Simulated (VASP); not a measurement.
# Al3Si2N3 (P2/m) in VASP: single point with PBE

Aim: the single point of Al3Si2N3 with PBE.

Everything below comes from runs of VASP 6.6.1. Logs are shortened: lines on timing, memory, paths and dates and some standing lists are left out, and cuts for length are marked.

### 1 The cell of the first run

Symmetry: P2/m, No. 10, monoclinic system. Conventional cell: a = 3.821 Å, b = 7.459 Å, c = 4.191 Å, α = 90.00°, β = 110.77°, γ = 90.00°. Within 2.5 Å of Al (site symmetry 2) lie 1 N at 1.86 Å. Within 2.5 Å of Al (site symmetry 2/m) lie 2 N at 1.91 Å and 2 Si at 2.28 Å. Within 2.8 Å of Si (site symmetry 2/m) lie 2 N at 2.10 Å and 6 Al at 2.28 to 2.67 Å. Within 2.5 Å of Si (site symmetry 2/m) lie 4 N at 1.91 to 2.28 Å. N (site symmetry 2/m) has 2 Al at 1.91 Å and 2 Si at 2.10 Å within 2.5 Å. N (site symmetry 2/m) has 2 N at 2.10 Å and 2 Si at 2.28 Å and 4 Al at 2.80 Å within 2.9 Å. N (site symmetry 2/m) has 2 Al at 1.86 Å and 2 Si at 1.91 Å and 2 N at 2.10 Å within 2.5 Å.

The cell was generated, and may not be a known phase.

### 2 Single point, PBE

Contents of INCAR:

```
ALGO     = Normal         # electronic algorithm
EDIFF    = 1E-6           # SCF threshold, eV
ENCUT    = 600            # plane-wave cutoff, eV
GGA      = PE             # functional
GGA_COMPAT= F            
ISIF     = 2              # what is computed and relaxed
ISMEAR   = 0              # smearing method
LASPH    = T              # aspherical terms in the spheres
LCHARG   = F              # write CHGCAR
LREAL    = F              # projectors in reciprocal space
LWAVE    = F              # write WAVECAR
NBANDS   = 26             # bands
NELM     = 120            # most SCF steps
PREC     = Accurate       # precision mode
SIGMA    = 0.2            # smearing width, eV
```

Contents of KPOINTS:

```
k-points
0
Gamma
  4 3 4
```

Contents of POSCAR:

```
Al3Si2N3
1.0
    3.8064228130      0.0000000000     -0.3367560293
    0.0000000000      7.4592816595      0.0000000000
   -1.1347376853      0.0000000000      4.0341183996
Al Si N
3 2 3
Direct
    0.5000000000      0.2509863739      0.5000000000
    0.5000000000      0.7490136261      0.5000000000
    0.5000000000      0.0000000000      0.0000000000
    0.0000000000      0.0000000000      0.5000000000
    0.0000000000      0.5000000000      0.5000000000
    0.0000000000      0.0000000000      0.0000000000
    0.5000000000      0.5000000000      0.0000000000
    0.5000000000      0.5000000000      0.5000000000
```

Potentials or basis: VASP PAW PBE potentials, release 64 (Al, Si, N).

Launch:

```sh
$ cat potpaw_PBE.64/Al/POTCAR potpaw_PBE.64/Si/POTCAR potpaw_PBE.64/N/POTCAR > POTCAR
$ mpirun -np 1 vasp_std > vasp.out
```

OUTCAR:

```text
EDIFF = 1E-6
   ENCUT = 600
   GGA = PE
   ISIF = 2
   ISMEAR = 0
   LASPH = T
   LREAL = F
   NELM = 120
   PREC = Accurate

 ion  position               nearest neighbor table
   1  0.500  0.251  0.500-   8 1.86   5 2.66   5 2.66   4 2.67   4 2.67   3 2.81   3 2.81
   2  0.500  0.749  0.500-   8 1.86   5 2.66   5 2.66   4 2.67   4 2.67   3 2.81   3 2.81
   3  0.500  0.000  0.000-   6 1.91   6 1.91   4 2.28   4 2.28   1 2.81   2 2.81   1 2.81   2 2.81

   4  0.000  0.000  0.500-   6 2.10   6 2.10   3 2.28   3 2.28   1 2.67   1 2.67   2 2.67   2 2.67

   5  0.000  0.500  0.500-   8 1.91   8 1.91   7 2.28   7 2.28   1 2.66   2 2.66   1 2.66   2 2.66

   6  0.000  0.000  0.000-   3 1.91   3 1.91   4 2.10   4 2.10
   7  0.500  0.500  0.000-   5 2.28   5 2.28
   8  0.500  0.500  0.500-   1 1.86   2 1.86   5 1.91   5 1.91

  LATTYP: Found a simple monoclinic cell.
 ALAT       =     3.8212902604
 B/A-ratio  =     1.9520322067
 C/A-ratio  =     1.0966644238
 COS(beta)  =    -0.3545574957

  Lattice vectors:

 A1 = (   3.8064228130,   0.0000000000,  -0.3367560293)
 A2 = (   0.0000000000,   7.4592816595,   0.0000000000)
 A3 = (  -1.1347376853,   0.0000000000,   4.0341183996)

Analysis of symmetry for initial positions (statically):
=====================================================================
 Subroutine PRICEL returns:
 Original cell was already a primitive cell.

 Routine SETGRP: Setting up the symmetry group for a
 simple monoclinic supercell.

 Subroutine GETGRP returns: Found  4 space group operations
 (whereof  4 operations were pure point group operations)
 out of a pool of  4 trial point group operations.

The static configuration has the point symmetry C_2h.

Analysis of symmetry for dynamics (positions and initial velocities):
=====================================================================
 Subroutine PRICEL returns:
 Original cell was already a primitive cell.

 Routine SETGRP: Setting up the symmetry group for a
 simple monoclinic supercell.

 Subroutine GETGRP returns: Found  4 space group operations
 (whereof  4 operations were pure point group operations)
 out of a pool of  4 trial point group operations.

The dynamic configuration has the point symmetry C_2h.

 Subroutine INISYM returns: Found  4 space group operations
 (whereof  4 operations are pure point group operations),
 and found     1 'primitive' translations

----------------------------------------------------------------------------------------

                                     Primitive cell

  volume of cell :     111.6910

  direct lattice vectors                    reciprocal lattice vectors
     3.806422813  0.000000000 -0.336756029     0.269418447  0.000000000  0.075783414
     0.000000000  7.459281660  0.000000000     0.000000000  0.134061166  0.000000000
    -1.134737685  0.000000000  4.034118400     0.022490239  0.000000000  0.254211805

  length of vectors
     3.821290260  7.459281660  4.190673082     0.279873945  0.134061166  0.255204727

  position of ions in fractional coordinates (direct lattice)
     0.500000000  0.250986374  0.500000000
     0.500000000  0.749013626  0.500000000
     0.500000000  0.000000000  0.000000000
     0.000000000  0.000000000  0.500000000
     0.000000000  0.500000000  0.500000000
     0.000000000  0.000000000  0.000000000
     0.500000000  0.500000000  0.000000000
     0.500000000  0.500000000  0.500000000

  ion indices of the primitive-cell ions
   primitive index   ion index
                 1           1
                 2           2
                 3           3
                 4           4
                 5           5
                 6           6
                 7           7
                 8           8

----------------------------------------------------------------------------------------

 KPOINTS: k-points

Automatic generation of k-mesh.
 Grid dimensions read from file:
 generate k-points for:    4    3    4

 Generating k-lattice:

  Cartesian coordinates                     Fractional coordinates (reciprocal lattice)
     0.067354612  0.000000000  0.018945853     0.250000000  0.000000000  0.000000000
     0.000000000  0.044687055  0.000000000     0.000000000  0.333333333  0.000000000
     0.005622560  0.000000000  0.063552951     0.000000000  0.000000000  0.250000000

  Length of vectors
     0.069968486  0.044687055  0.063801182

  Shift w.r.t. Gamma in fractional coordinates (k-lattice)
     0.000000000  0.000000000  0.000000000

 Subroutine IBZKPT returns following result:
 ===========================================

 Found     20 irreducible k-points:

 Following reciprocal coordinates:
            Coordinates               Weight
  0.000000  0.000000  0.000000      1.000000
  0.250000  0.000000  0.000000      2.000000
  0.500000  0.000000  0.000000      1.000000
  0.000000  0.333333  0.000000      2.000000
  0.250000  0.333333  0.000000      4.000000
  0.500000  0.333333  0.000000      2.000000
[... 12 lines left out ...]
  0.250000  0.333333  0.500000      4.000000
  0.500000  0.333333  0.500000      2.000000
   k-points           NKPTS =     20   k-points in BZ     NKDIM =     20   number of bands    NBANDS=     26
   number of dos      NEDOS =    301   number of ions     NIONS =      8
   total plane-waves  NPLWV =  69120
   dimension x,y,z NGX =    32 NGY =   60 NGZ =   36
   dimension x,y,z NGXF=    64 NGYF=  120 NGZF=   72
   ions per type =               3   2   3
   NGX,Y,Z   is equivalent  to a cutoff of  13.92, 13.37, 14.28 a.u.
   NGXF,Y,Z  is equivalent  to a cutoff of  27.84, 26.74, 28.56 a.u.
 SYSTEM =  unknown system
   PREC   = accura    normal or accurate (medium, high low for compatibility)
   ISTART =      0    job   : 0-new  1-cont  2-samecut
   ICHARG =      2    charge: 1-file 2-atom 10-const
   ISPIN  =      1    spin polarized calculation?
   LNONCOLLINEAR =      F non collinear calculations
   LSORBIT =      F    spin-orbit coupling
   LASPH  =      T    aspherical Exc in radial PAW
   ENCUT  =  600.0 eV  44.10 Ry    6.64 a.u.   7.63 14.90  8.37*2*pi/ulx,y,z
   NELM   =    120;   NELMIN=  2; NELMDL= -5     # of ELM steps
   EDIFF  = 0.1E-05   stopping-criterion for ELM
   LREAL  =      F    real-space projection
   EDIFFG = 0.1E-04   stopping-criterion for IOM
   NSW    =      0    number of steps for IOM
   IBRION =     -1    ionic relax: 0-MD 1-quasi-New 2-CG
   NFREE  =      0    steps in history (QN), initial steepest desc. (CG)
   ISIF   =      2    stress and relaxation
   ISYM   =      2    0-nonsym 1-usesym 2-fastsym
   POTIM  = 0.5000    time-step for ionic-motion
   TEBEG  =    0.0;   TEEND  =   0.0 temperature during run
   PSTRESS=    0.0 pullay stress
   NELECT =      32.0000    total number of electrons
   NUPDOWN=      -1.0000    fix difference up-down
   EMIN   =  10.00;   EMAX   =-10.00  energy-range for DOS
   EFERMI =   0.00;   METHOD = LEGACY
   ISMEAR =     0;   SIGMA  =   0.20  broadening in eV -4-tet -1-fermi 0-gaus
   EFERMI_NEDOS =   21; number of points for ismear=-14 and -15
   IALGO  =     38    algorithm
   IMIX   =      4    mixing-type and parameters
     AMIX     =   0.40;   BMIX     =  1.00
     AMIX_MAG =   1.60;   BMIX_MAG =  1.00
  volume/ion in A,a.u.               =      13.96        94.22
  Fermi-wavevector in a.u.,A,eV,Ry     =   1.079242  2.039471 15.847558  1.164763
  Thomas-Fermi vector in A             =   2.215202
   LORBIT       =      0    0 simple, 1 ext, 2 COOP (PROOUT), +10 PAW based schemes
   GGA     = PE    functional components
   LHFCALC =     F    Hartree Fock is set to
   AEXX    =    0.0000 exact exchange contribution
   IVDW    =     0    specifies the selected vdW correction
   LEPSILON=     F    determine dielectric tensor
   LRPA    =     F    only Hartree local field effects (RPA)
 non-spin polarized calculation
 Gauss-broadening in eV      SIGMA  =   0.20
  energy-cutoff  :      600.00
  volume of cell :      111.69
 maximum number of plane-waves:      3753
 NGX is ok and might be reduce to    32

 number of electron      32.0000001 magnetization

 Free energy of the ion-electron system (eV)
  ---------------------------------------------------
  ext. energy  EPLUGINS =         0.00000000
  ---------------------------------------------------
  free energy    TOTEN  =       -41.26781461 eV

  energy without entropy =      -41.24585509  energy(sigma->0) =      -41.25683485

 E-fermi :   6.6635     XC(G=0): -10.1627

 val. band max:        6.6551884476   @ k =   0.0000   0.0000   0.5000
 cond. band min:       6.8325823638   @ k =   0.5000   0.0000   0.2500
 fundamental gap:      0.1773939162
 Fermi energy:         6.6635385277

 k-point     1 :       0.0000    0.0000    0.0000
  band No.  band energies     occupation
      1     -11.1762      2.00000
      2      -9.4691      2.00000
      3      -5.0248      2.00000
      4      -2.1098      2.00000
      5      -1.3717      2.00000
      6      -1.3282      2.00000
[... 18 lines left out ...]
     25      12.3145      0.00000
     26      13.4521      0.00000

 k-point     2 :       0.2500    0.0000    0.0000
  band No.  band energies     occupation
      1     -10.9391      2.00000
      2      -9.2006      2.00000
      3      -5.0936      2.00000
      4      -2.8666      2.00000
      5      -1.8792      2.00000
      6      -1.6354      2.00000
[... 18 lines left out ...]
     25      11.5716      0.00000
     26      11.9976      0.00000

 k-point     3 :       0.5000    0.0000    0.0000
  band No.  band energies     occupation
      1     -10.6645      2.00000
      2      -8.8869      2.00000
      3      -5.1452      2.00000
      4      -3.9709      2.00000
      5      -2.6074      2.00000
      6      -0.9294      2.00000
[... 456 lines left out ...]
 k-point    19 :       0.2500    0.3333    0.5000
  band No.  band energies     occupation
      1     -10.4532      2.00000
      2      -8.7781      2.00000
      3      -7.0034      2.00000
      4      -3.9406      2.00000
      5      -1.9808      2.00000
      6      -1.0629      2.00000
[... 18 lines left out ...]
     25      12.4061      0.00000
     26      13.0721      0.00000

 k-point    20 :       0.5000    0.3333    0.5000
  band No.  band energies     occupation
      1     -10.2334      2.00000
      2      -8.6075      2.00000
      3      -7.1181      2.00000
      4      -3.8000      2.00000
      5      -2.5271      2.00000
      6      -0.8363      2.00000
[... 18 lines left out ...]
     25      12.3862      0.00000
     26      13.7566      0.00000

------------------------ aborting loop because EDIFF is reached ----------------------------------------

  FORCE on cell =-STRESS in cart. coord.  units (eV):
  Direction    XX          YY          ZZ          XY          YZ          ZX
  --------------------------------------------------------------------------------------
  -------------------------------------------------------------------------------------
  Total       -0.1265791     -0.0640696     -0.0692898      0.0000000      0.0000000     -0.0250282
  in kB       -1.8157430     -0.9190615     -0.9939426      0.0000000      0.0000000     -0.3590224
  external PRESSURE =      -1.2429157 kB  Pullay stress =       0.0000000 kB

 VOLUME and BASIS-vectors are now :
 -----------------------------------------------------------------------------
  energy-cutoff  :      600.00
  volume of cell :      111.69
      direct lattice vectors                 reciprocal lattice vectors
     3.806422813  0.000000000 -0.336756029     0.269418447  0.000000000  0.075783414
     0.000000000  7.459281660  0.000000000     0.000000000  0.134061166  0.000000000
    -1.134737685  0.000000000  4.034118400     0.022490239  0.000000000  0.254211805

 POSITION                                       TOTAL-FORCE (eV/Angst)
 -----------------------------------------------------------------------------------
      1.33584      1.87218      1.84868        -0.000000      0.008612      0.000000
      1.33584      5.58710      1.84868         0.000000     -0.008612     -0.000000
      1.90321      0.00000     -0.16838         0.000000      0.000000      0.000000
     -0.56737      0.00000      2.01706         0.000000      0.000000      0.000000
     -0.56737      3.72964      2.01706         0.000000      0.000000     -0.000000
      0.00000      0.00000      0.00000         0.000000      0.000000      0.000000
      1.90321      3.72964     -0.16838         0.000000      0.000000      0.000000
      1.33584      3.72964      1.84868         0.000000      0.000000      0.000000
 -----------------------------------------------------------------------------------
    total drift:                                0.000000     -0.000000      0.000000

  FREE ENERGIE OF THE ION-ELECTRON SYSTEM (eV)
  ---------------------------------------------------
  free  energy   TOTEN  =       -41.2678146070 eV

  energy  without entropy=      -41.2458550900  energy(sigma->0) =      -41.25683485
```

Wall time 1.7 min (1 thread of Intel Xeon 8481C, shared host); peak memory 0.27 GiB.

Results:

```yaml
Free_energy: -41.2678 eV
Pressure: -0.1 GPa
Largest_force: 0.009 eV/Å
Band_gap_on_the_k_mesh: zero (bands 16 and 17 overlap by 1.05 eV)
```

Forces in eV/Å, atoms in the order of the input:
```
Al   0.000  0.009  0.000
Al   0.000 -0.009  0.000
Al   0.000  0.000  0.000
Si   0.000  0.000  0.000
Si   0.000  0.000  0.000
N    0.000  0.000  0.000
N    0.000  0.000  0.000
N    0.000  0.000  0.000
```

Stress tensor (GPa, compression positive):
```
-0.18  0.00 -0.04
 0.00 -0.09  0.00
-0.04  0.00 -0.10
```

Levels at points of the mesh, in eV from the Fermi level:
```
           k point  band 12  band 13  band 14  band 15  band 16  band 17  band 18  band 19  band 20  band 21
(0.00, 0.00, 0.00)    -2.04    -1.90    -1.08    -0.91    -0.51     1.13     1.83     1.96     2.13     2.46
(0.50, 0.00, 0.00)    -2.06    -1.97    -1.76    -0.75     0.57     0.81     1.31     2.19     2.34     3.50
(0.00, 0.00, 0.50)    -2.17    -2.09    -1.74    -0.44    -0.01     0.63     1.54     1.65     2.42     2.98
(0.50, 0.00, 0.50)    -2.17    -1.72    -1.68    -0.64    -0.64    -0.34     0.73     0.96     2.25     2.28
```

Caveat: the k points lie up to 0.44 Å⁻¹ apart, too coarse for converged energies and pressures of a metal.

The gap in the log of VASP goes by the Fermi energy; the results here count the filled bands.